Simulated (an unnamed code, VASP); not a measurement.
**NbCd3: VASP beside the unnamed code**

INCAR

```
SYSTEM = NbCd3
PREC = Accurate
ENCUT = 520
EDIFF = 1E-7
ISMEAR = -1
SIGMA = 0.05
LREAL = .False.
LASPH = .True.
NELM = 100
ALGO = Normal
ISIF = 2
LWAVE = .False.
LCHARG = .False.
GGA = PS
NBANDS = 32
```

KPOINTS

```
Automatic mesh
0
Gamma
  6 6 6
  0 0 0
```

The input POSCAR:

```
NbCd3
1.0
    4.1580335573      0.0000000000      0.0000000000
    0.0000000000      4.1580335573      0.0000000000
    0.0000000000      0.0000000000      4.1580335573
Cd Nb
3 1
Direct
    0.5000000000      0.5000000000      0.0000000000
    0.5000000000      0.0000000000      0.5000000000
    0.0000000000      0.5000000000      0.5000000000
    0.0000000000      0.0000000000      0.0000000000
```

input.yaml

```yaml
crystal:
  lattice:
    - [4.1580335573, 0.0, 0.0]
    - [0.0, 4.1580335573, 0.0]
    - [0.0, 0.0, 4.1580335573]
  atoms:
    - { symbol: Cd, position: [0.5, 0.5, 0.0] }
    - { symbol: Cd, position: [0.5, 0.0, 0.5] }
    - { symbol: Cd, position: [0.0, 0.5, 0.5] }
    - { symbol: Nb, position: [0.0, 0.0, 0.0] }
hamiltonian:
  xc: pbesol
  pseudopotentials: { kind: paw }
kpoints:
  mp_grid: { grid: [6, 6, 6] }
scf:
  occupations: { method: fermi_dirac, width: 0.05 }
output:
  forces: true
  stress: true
  eigenvalues: true
  write_density: true
  write_potential: true
  elf: true
  volumetric_format: npy
```

Alike in both runs: task single point; functional PBEsol; k mesh 6 × 6 × 6; occupations fermi-dirac, width 0.05 eV; no spin polarisation.

|  | VASP | unnamed code |
| --- | --- | --- |
| version | VASP 6.6.1 | unnamed code |
| potentials or method | VASP PAW PBE potentials, release 64 (Cd, Nb_sv) | unnamed-code PAW |
| plane-wave cutoff (eV) | 520 | 420 |
| valence electrons in the cell | 49 | 73 |

```tsv
	VASP	unnamed code	unnamed code less VASP
gap on the k mesh at the Fermi level (eV)	none	none	-
pressure (GPa)	7.4	6.7	-0.67
```

VASP's potentials were made for PBE, not for PBEsol. A gap of «none» marks a metal or a gap that the smearing closes. VASP's potentials hold 49 valence electrons a cell and the unnamed code's 73, so a difference there can come from the potentials and not from the codes.

Time and hardware:

- unnamed code: 2.3 s of wall time on 2 threads of an Intel Xeon Platinum 8375C (Ice Lake), started by `dft run input.yaml --threads 2 --pin off --max-ram 5632MiB --backend cpu --events-out ev --progress --plain --runs-dir out`.

Each time is that of a single run on a shared host, so it is rough. A run may also have computed things that aren't shown. The unnamed code was a development build. These times show the scale of the cost.
